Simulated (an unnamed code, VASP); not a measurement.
**Two plane-wave programs on CdF2**

```
Cd F
1.0
     0.00000    2.64895    2.64895
     2.64895    0.00000    2.64895
     2.64895    2.64895    0.00000
Cd F
1 2
Cartesian
  0.0000 0.0000 0.0000
  1.3245 1.3245 1.3245
  3.9734 3.9734 3.9734
```

Alike in both runs: functional LDA; k mesh 8 × 8 × 8; occupations gaussian, width 0.02 eV; no spin polarisation.

The unnamed code relaxed the structure, and its values are those at the end. VASP's run is a single point on that final structure, the one shown.

|  | VASP | unnamed code |
| --- | --- | --- |
| version | VASP 6.6.1 | unnamed code |
| potentials or method | VASP PAW LDA potentials, release 64 (Cd, F) | scalar-relativistic, plane waves, PAW |
| plane-wave cutoff (eV) | 600 | 420 |
| valence electrons in the cell | 26 | 34 |

|  | VASP | unnamed code | unnamed code less VASP |
| --- | --- | --- | --- |
| gap on the k mesh at the Fermi level (eV) | 2.98 | 2.99 | +0.013 |
| least direct gap on the mesh (eV) | 3.39 | 3.39 | +0.007 |
| pressure (GPa) | 1.0 | 0.0 | -1.03 |

The unnamed code warns that its potentials were made for another functional, while VASP's fit it. LDA's correlation is that of Perdew and Zunger in VASP and of Perdew and Wang (1992) in the unnamed code. VASP's potentials hold 26 valence electrons a cell and the unnamed code's 34, so a difference there can come from the potentials and not from the codes.

How long it took:

|  | unnamed code | VASP |
| --- | --- | --- |
| wall time | 4.8 s | not given |
| run on | 4 threads | 1 core |
| processor | Intel Xeon at 2.7 GHz | Intel Xeon 8259CL |
| launch command | `dft run input.yaml --threads 4 --pin off --max-ram 12288MiB --backend cpu --events-out ev --progress --plain --runs-dir out` | `mpirun -np 1 vasp_std > vasp.out` |

Each time is that of a single run on a host shared with other jobs, which can slow it. The unnamed code's time covers its whole relaxation, of 6 steps. The unnamed code was a development build. These times show the scale of the cost.
